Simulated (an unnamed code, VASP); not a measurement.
**BN in VASP and in the unnamed code**

File INCAR:

```
SYSTEM = BN
  PREC = Accurate
  ENCUT = 600
  EDIFF = 1E-6
  ISMEAR = 0
  SIGMA = 0.01
  LREAL = .False.
  LASPH = .True.
  NELM = 120
  ALGO = Normal
  ISIF = 2
  LWAVE = .False.
  LCHARG = .False.
  NBANDS = 11
  GGA_COMPAT = .False.
```

KPOINTS

```
Automatic mesh
0
Gamma
  9 9 9
  0 0 0
```

The input POSCAR:

```
BN
1.0
    0.0208844043      1.7839403099      1.7839403099
    1.7839403099      0.0208844043      1.7839403099
    1.7839403099      1.7839403099      0.0208844043
B N
1 1
Direct
    0.0002179651      0.0002179651      0.0002179651
    0.2497820349      0.2497820349      0.2497820349
```

Input for the unnamed code:

```yaml
crystal:
  lattice:
    - [0.0208844043, 1.7839403099, 1.7839403099]
    - [1.7839403099, 0.0208844043, 1.7839403099]
    - [1.7839403099, 1.7839403099, 0.0208844043]
  atoms:
    - { symbol: B, position: [0.0002179651, 0.0002179651, 0.0002179651] }
    - { symbol: "N", position: [0.2497820349, 0.2497820349, 0.2497820349] }
basis:
  ecutwfc: 420
kpoints:
  mp_grid: { grid: [9, 9, 9] }
  band_path:
    path:
      - [0.0, 0.0, 0.0]
      - [0.0, 0.0, 0.0]
      - [0.0, 0.0, 0.0]
      - [0.0, 0.0, 0.0]
      - [0.0, 0.0, 0.0]
      - [0.0, 0.0, 0.0]
      - [0.0, 0.0, 0.0]
      - [0.0, 0.0, 0.0]
      - [0.0, 0.0, 0.0]
      - [0.0, 0.0, 0.0]
      - [0.0, 0.0, 0.0]
      - [0.0, 0.0, 0.0]
      - [0.0, 0.0, 0.0]
      - [0.0, 0.0, 0.0]
      - [0.0, 0.0, 0.0]
      - [0.0, 0.0, 0.0]
      - [0.0, 0.0, 0.0]
      - [0.0, 0.0, 0.0]
      - [0.0, 0.0, 0.0]
      - [0.0, 0.0, 0.0]
      - [0.0, 0.0, 0.0]
      - [0.0, 0.0, 0.0]
      - [0.0, 0.0, 0.0]
      - [0.0, 0.0, 0.0]
      - [0.0, 0.0, 0.0]
      - [0.0, 0.0, 0.0]
      - [0.3, 0.3, 0.0]
      - [0.3166666667, 0.3166666667, 0.0]
      - [0.3333333333, 0.3333333333, 0.0]
      - [0.35, 0.35, 0.0]
      - [0.3666666667, 0.3666666667, 0.0]
      - [0.3833333333, 0.3833333333, 0.0]
      - [0.4, 0.4, 0.0]
      - [0.4166666667, 0.4166666667, 0.0]
      - [0.4333333333, 0.4333333333, 0.0]
      - [0.45, 0.45, 0.0]
      - [0.4666666667, 0.4666666667, 0.0]
      - [0.4833333333, 0.4833333333, 0.0]
      - [0.5, 0.5, 0.0]
      - [0.0, 0.3, 0.3]
      - [0.0, 0.3166666667, 0.3166666667]
      - [0.0, 0.3333333333, 0.3333333333]
      - [0.0, 0.35, 0.35]
      - [0.0, 0.3666666667, 0.3666666667]
      - [0.0, 0.3833333333, 0.3833333333]
      - [0.0, 0.4, 0.4]
      - [0.0, 0.4166666667, 0.4166666667]
      - [0.0, 0.4333333333, 0.4333333333]
      - [0.0, 0.45, 0.45]
      - [0.0, 0.4666666667, 0.4666666667]
      - [0.0, 0.4833333333, 0.4833333333]
      - [0.0, 0.5, 0.5]
      - [0.5, 0.5, 0.5]
      - [0.5, 0.5, 0.5]
      - [0.5, 0.5, 0.5]
      - [0.5, 0.5, 0.5]
      - [0.5, 0.5, 0.5]
      - [0.5, 0.5, 0.5]
      - [0.5, 0.5, 0.5]
      - [0.5, 0.5, 0.5]
      - [0.5, 0.5, 0.5]
      - [0.5, 0.5, 0.5]
      - [0.5, 0.5, 0.5]
      - [0.5, 0.5, 0.5]
      - [0.5, 0.5, 0.5]
      - [0.0, 0.0, 0.5]
      - [0.0, 0.0, 0.5]
      - [0.0, 0.0, 0.5]
      - [0.0, 0.0, 0.5]
      - [0.0, 0.0, 0.5]
      - [0.0, 0.0, 0.5]
      - [0.0, 0.0, 0.5]
      - [0.0, 0.0, 0.5]
      - [0.0, 0.0, 0.5]
      - [0.0, 0.0, 0.5]
      - [0.0, 0.0, 0.5]
      - [0.0, 0.0, 0.5]
      - [0.0, 0.0, 0.5]
    npoints: 1
hamiltonian:
  xc: lda
  pseudopotentials: { kind: paw, paw: { folder: soft_1 } }
scf:
  occupations: { method: fixed }
  n_extra_bands: 5
output:
  eigenvalues: true
```

Alike in both runs: task single point; functional LDA; k mesh 9 × 9 × 9; no spin polarisation.

```csv
,VASP,unnamed code
version,VASP 6.6.1,unnamed code
potentials or method,"VASP PAW LDA potentials, release 64 (B, N), cutoff 600 eV","scalar-relativistic, plane waves, PAW"
occupations,"gaussian, width 0.01 eV",fixed
valence electrons in the cell,8,8
```

```csv
,VASP,unnamed code,unnamed code less VASP
gap on the k mesh at the Fermi level (eV),4.52,4.53,+0.011
least direct gap on the mesh (eV),8.54,8.55,+0.006
```

LDA's correlation is that of Perdew and Zunger in VASP and of Perdew and Wang (1992) in the unnamed code.

Run times:

- unnamed code: 0.42 s of wall time on 4 threads of an Intel Xeon 6975P-C (Granite Rapids), started by `dft run input.yaml --threads 4 --pin off --max-ram 10240MiB --backend cpu --events-out ev --progress --plain --runs-dir out`.

Each run was timed once on a host shared with other jobs, which can slow it. A run may also have computed things that aren't shown. The unnamed code was a development build. These times show the scale of the cost.
